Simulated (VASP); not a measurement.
# W (Im-3m) in VASP: single point with PBE

Aim: the single point of W with PBE.

Program: VASP 6.6.1. These are calculated values, not measurements. Logs are shortened: lines on timing, memory, paths and dates and some standing lists are left out, and cuts for length are marked.

## (1) The cell of the first run

It takes space group Im-3m (No. 229, cubic). The conventional cell has a = 3.183 Å, b = 3.183 Å, c = 3.183 Å, α = 90.00°, β = 90.00°, γ = 90.00°. Within 3.6 Å of W (site symmetry m-3m) lie 14 W at 2.76 to 3.18 Å.

## (2) Single point, PBE

Input file INCAR:

```
PREC = Accurate ; ENCUT = 500
EDIFF = 1E-6 ; ISMEAR = 0
SIGMA = 0.1 ; LREAL = F
LASPH = T ; NELM = 120
ALGO = Normal ; ISIF = 2
LWAVE = F ; LCHARG = F
GGA = PE ; NBANDS = 13
GGA_COMPAT = F
```

Input file KPOINTS:

```
Automatic mesh
0
Gamma
  18 18 18
```

Input file POSCAR:

```
W
1.0
   -1.5917401458      1.5917401458      1.5917401458
    1.5917401458     -1.5917401458      1.5917401458
    1.5917401458      1.5917401458     -1.5917401458
W
1
Direct
    0.0000000000      0.0000000000      0.0000000000
```

Potentials or basis: VASP PAW PBE potentials, release 64 (W_sv).

The run is started by

```sh
$ cat potpaw_PBE.64/W_sv/POTCAR > POTCAR
$ mpirun -np 1 vasp_std > vasp.out
```

OUTCAR:

```text
PREC = Accurate
   ENCUT = 500
   EDIFF = 1E-6
   ISMEAR = 0
   LREAL = F
   LASPH = T
   NELM = 120
   ISIF = 2
   GGA = PE

 ion  position               nearest neighbor table
   1  0.000  0.000  0.000-

  LATTYP: Found a body centered cubic cell.
 ALAT       =     3.1834802916

  Lattice vectors:

 A1 = (  -1.5917401458,   1.5917401458,   1.5917401458)
 A2 = (   1.5917401458,  -1.5917401458,   1.5917401458)
 A3 = (   1.5917401458,   1.5917401458,  -1.5917401458)

Analysis of symmetry for initial positions (statically):
=====================================================================
 Subroutine PRICEL returns:
 Original cell was already a primitive cell.

 Routine SETGRP: Setting up the symmetry group for a
 body centered cubic supercell.

 Subroutine GETGRP returns: Found 48 space group operations
 (whereof 48 operations were pure point group operations)
 out of a pool of 48 trial point group operations.

The static configuration has the point symmetry O_h .

Analysis of symmetry for dynamics (positions and initial velocities):
=====================================================================
 Subroutine PRICEL returns:
 Original cell was already a primitive cell.

 Routine SETGRP: Setting up the symmetry group for a
 body centered cubic supercell.

 Subroutine GETGRP returns: Found 48 space group operations
 (whereof 48 operations were pure point group operations)
 out of a pool of 48 trial point group operations.

The dynamic configuration has the point symmetry O_h .

 Subroutine INISYM returns: Found 48 space group operations
 (whereof 48 operations are pure point group operations),
 and found     1 'primitive' translations

----------------------------------------------------------------------------------------

                                     Primitive cell

  volume of cell :      16.1316

  direct lattice vectors                    reciprocal lattice vectors
    -1.591740146  1.591740146  1.591740146     0.000000000  0.314121624  0.314121624
     1.591740146 -1.591740146  1.591740146     0.314121624  0.000000000  0.314121624
     1.591740146  1.591740146 -1.591740146     0.314121624  0.314121624  0.000000000

  length of vectors
     2.756974805  2.756974805  2.756974805     0.444235061  0.444235061  0.444235061

  position of ions in fractional coordinates (direct lattice)
     0.000000000  0.000000000  0.000000000

  ion indices of the primitive-cell ions
   primitive index   ion index
                 1           1

[... 73 lines left out ...]
   EDIFFG = 0.1E-04   stopping-criterion for IOM
   NSW    =      0    number of steps for IOM
   IBRION =     -1    ionic relax: 0-MD 1-quasi-New 2-CG
   NFREE  =      0    steps in history (QN), initial steepest desc. (CG)
   ISIF   =      2    stress and relaxation
   ISYM   =      2    0-nonsym 1-usesym 2-fastsym
   POTIM  = 0.5000    time-step for ionic-motion
   TEBEG  =    0.0;   TEEND  =   0.0 temperature during run
   PSTRESS=    0.0 pullay stress
   NELECT =      14.0000    total number of electrons
   NUPDOWN=      -1.0000    fix difference up-down
   EMIN   =  10.00;   EMAX   =-10.00  energy-range for DOS
   EFERMI =   0.00;   METHOD = LEGACY
   ISMEAR =     0;   SIGMA  =   0.10  broadening in eV -4-tet -1-fermi 0-gaus
   EFERMI_NEDOS =   21; number of points for ismear=-14 and -15
   IALGO  =     38    algorithm
   IMIX   =      4    mixing-type and parameters
     AMIX     =   0.40;   BMIX     =  1.00
     AMIX_MAG =   1.60;   BMIX_MAG =  1.00
  volume/ion in A,a.u.               =      16.13       108.86
  Fermi-wavevector in a.u.,A,eV,Ry     =   1.561560  2.950921 33.177394  2.438470
  Thomas-Fermi vector in A             =   2.664607
   LORBIT       =      0    0 simple, 1 ext, 2 COOP (PROOUT), +10 PAW based schemes
   GGA     = PE    functional components
   LHFCALC =     F    Hartree Fock is set to
   AEXX    =    0.0000 exact exchange contribution
   IVDW    =     0    specifies the selected vdW correction
   LEPSILON=     F    determine dielectric tensor
   LRPA    =     F    only Hartree local field effects (RPA)
 non-spin polarized calculation
 Gauss-broadening in eV      SIGMA  =   0.10
  energy-cutoff  :      500.00
  volume of cell :       16.13
 maximum number of plane-waves:       420
   NGX =  9   NGY =  9   NGZ =  9

 number of electron      14.0000000 magnetization

 Free energy of the ion-electron system (eV)
  ---------------------------------------------------
  ext. energy  EPLUGINS =         0.00000000
  ---------------------------------------------------
  free energy    TOTEN  =       -12.95106517 eV

  energy without entropy =      -12.94749358  energy(sigma->0) =      -12.94927937

 E-fermi :  11.1906     XC(G=0): -13.5413

 val. band max:       11.1864646758   @ k =  -0.2778   0.3333   0.2222
 cond. band min:      11.2027107318   @ k =   0.5000   0.5000   0.2222
 fundamental gap:      0.0162460560
 Fermi energy:        11.1905947470

 k-point     1 :       0.0000    0.0000    0.0000
  band No.  band energies     occupation
      1     -63.0097      2.00000
      2     -26.5973      2.00000
      3     -26.5973      2.00000
      4     -26.5973      2.00000
      5       1.6516      2.00000
      6       9.9944      2.00000
      7       9.9944      2.00000
      8       9.9944      2.00000
      9      13.4141      0.00000
     10      13.4141      0.00000
     11      25.6684      0.00000
     12      25.6684      0.00000
     13      25.6684      0.00000
[... 354 lines left out ...]
  band No.  band energies     occupation
      1     -62.8856      2.00000
      2     -27.7377      2.00000
      3     -27.0264      2.00000
      4     -26.6573      2.00000
      5       5.4569      2.00000
      6       7.8568      2.00000
      7      10.5785      2.00000
      8      13.1801      0.00000
      9      14.4748      0.00000
     10      17.4686      0.00000
     11      21.8690      0.00000
     12      23.6689      0.00000
     13      27.7520      0.00000

 [... further k-points ...]
[... 5 lines left out ...]
  --------------------------------------------------------------------------------------
  -------------------------------------------------------------------------------------
  Total        0.0502639      0.0502639      0.0502639      0.0000000     -0.0000000      0.0000000
  in kB        4.9921789      4.9921789      4.9921789      0.0000000     -0.0000000      0.0000000
  external PRESSURE =       4.9921789 kB  Pullay stress =       0.0000000 kB

 VOLUME and BASIS-vectors are now :
 -----------------------------------------------------------------------------
  energy-cutoff  :      500.00
  volume of cell :       16.13
      direct lattice vectors                 reciprocal lattice vectors
    -1.591740146  1.591740146  1.591740146     0.000000000  0.314121624  0.314121624
     1.591740146 -1.591740146  1.591740146     0.314121624  0.000000000  0.314121624
     1.591740146  1.591740146 -1.591740146     0.314121624  0.314121624  0.000000000

 POSITION                                       TOTAL-FORCE (eV/Angst)
 -----------------------------------------------------------------------------------
      0.00000      0.00000      0.00000         0.000000     -0.000000      0.000000
 -----------------------------------------------------------------------------------
    total drift:                                0.000000     -0.000000      0.000000

  FREE ENERGIE OF THE ION-ELECTRON SYSTEM (eV)
  ---------------------------------------------------
  free  energy   TOTEN  =       -12.9510651668 eV

  energy  without entropy=      -12.9474935812  energy(sigma->0) =      -12.94927937
```

It took 21 s on 1 thread of Intel Xeon 8481C, shared host; peak memory 0.15 GiB.

Results:

```
Free energy            : -12.9511 eV
Pressure               : 0.5 GPa
Band gap on the k mesh : zero (bands 7 and 8 overlap by 6.24 eV)
```

Levels at points of the mesh, in eV from the Fermi level:
| k point | band 5 | band 6 | band 7 | band 8 | band 9 | band 10 |
| --- | --- | --- | --- | --- | --- | --- |
| (0.00, 0.00, 0.00) | -9.54 | -1.20 | -1.20 | -1.20 | 2.22 | 2.22 |
| (0.50, 0.00, 0.00) | -6.16 | -3.48 | 0.62 | 2.11 | 3.07 | 6.00 |
| (0.50, 0.50, 0.50) | -5.69 | -5.69 | 5.05 | 5.05 | 5.05 | 8.11 |

Caveat: spin-orbit coupling is left out, which moves the levels of the heavy elements.
